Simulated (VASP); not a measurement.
**Mg: single point with PBE+D3(BJ)**

The system is Mg.

```
Mg
1.0
     3.08183    0.00000    0.00000
    -1.54092    2.66894    0.00000
     0.00000    0.00000    5.31605
Mg
2
Direct
  0.33333 0.66667 0.25000
  0.66667 0.33333 0.75000
```

```json
{"Program": "VASP 6.6.1", "Task": "single point", "Functional": "PBE", "Dispersion": "D3(BJ)", "Potentials or basis": "VASP PAW PBE potentials, release 64 (Mg)", "Cutoff": "600 eV", "k mesh": "15 × 15 × 8", "Occupations": "gaussian, width 0.1 eV", "Spin": "no spin polarisation"}
```

```json
{"Pressure": "-0.2 GPa", "Band gap on the k mesh": "zero (bands 2 and 3 overlap by 2.74 eV)", "Dispersion energy per atom": "-0.298 eV"}
```

Stress tensor (GPa, compression positive):
```
 1.03  0.00  0.00
 0.00  1.03  0.00
 0.00  0.00 -2.54
```

Levels at points of the mesh, in eV from the Fermi level:
```tsv
k point	band 1	band 2	band 3	band 4	band 5	band 6	band 7
(0.00, 0.00, 0.00)	-7.14	-2.06	-1.80	11.46	11.89	11.89	12.25
(0.00, 0.00, 0.50)	-5.81	-5.81	4.27	4.27	12.58	12.58	12.58
```

It took 45 s on 1 thread of Intel(R) Xeon(R) Platinum 8259CL CPU @ 2.50GHz (Skylake/Cascade Lake), on a shared host, peak memory 0.22 GiB.

Caveat: three body term missing.
